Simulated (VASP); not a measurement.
Wanted: the native input for a VASP 6.6.1 run.

```yaml
Task: single point
Functional: PBE
Potentials_or_basis: VASP PAW PBE potentials, release 64 (In_d, Pd)
Cutoff: 520 eV
k_mesh: 14 × 14 × 14
Occupations: gaussian, width 0.15 eV
Spin: no spin polarisation
Dipole_correction: no
Further_INCAR_settings: ALGO = Fast; EDIFF = 1e-07; NBANDS = 18
```

The structure of InPd lies in POSCAR:

```
InPd
1.0
    3.4209478219      0.0000000000      0.0000000000
    0.0000000000      3.4209478219      0.0000000000
    0.0000000000      0.0000000000      3.0738951443
In Pd
1 1
Direct
   -0.0053840416      0.0000000000      0.0000000000
    0.5058089164      0.5000000000      0.5000000000
```

This cell differs from its parent crystal: atoms displaced along a vibrational mode, the cell strained.

The input as run:

INCAR

```
SYSTEM = InPd
PREC = Accurate ; ENCUT = 520
EDIFF = 1E-7 ; ISMEAR = 0
SIGMA = 0.15 ; LREAL = .FALSE.
LASPH = .TRUE. ; NELM = 80
ALGO = Fast ; ISIF = 2
LWAVE = .FALSE. ; LCHARG = .TRUE.
GGA = PE ; LELF = .TRUE.
LVHAR = .TRUE. ; NBANDS = 18
```

KPOINTS

```
Automatic mesh
0
G
  14 14 14
  0 0 0
```

Potentials or basis: VASP PAW PBE potentials, release 64 (In_d, Pd).

The run is started by

```sh
$ cat potpaw_PBE.64/In_d/POTCAR potpaw_PBE.64/Pd/POTCAR > POTCAR
$ mpirun -np 1 vasp_std > vasp.out
```

Results of the run:

| Quantity | Value |
| --- | --- |
| Pressure | 0.8 GPa |
| Largest force | 0.144 eV/Å |
| Band gap on the k mesh | zero (an odd number of electrons rules out a gap without spin polarisation) |

Caveat: the cell differs from its parent crystal (atoms displaced along a vibrational mode, the cell strained); spin-orbit coupling is left out, which moves the levels of the heavy elements.

Run time: 3.7 min on 1 thread of Oxide Virtual Turin-like Processor, with other jobs on the host, peak memory 0.41 GiB.
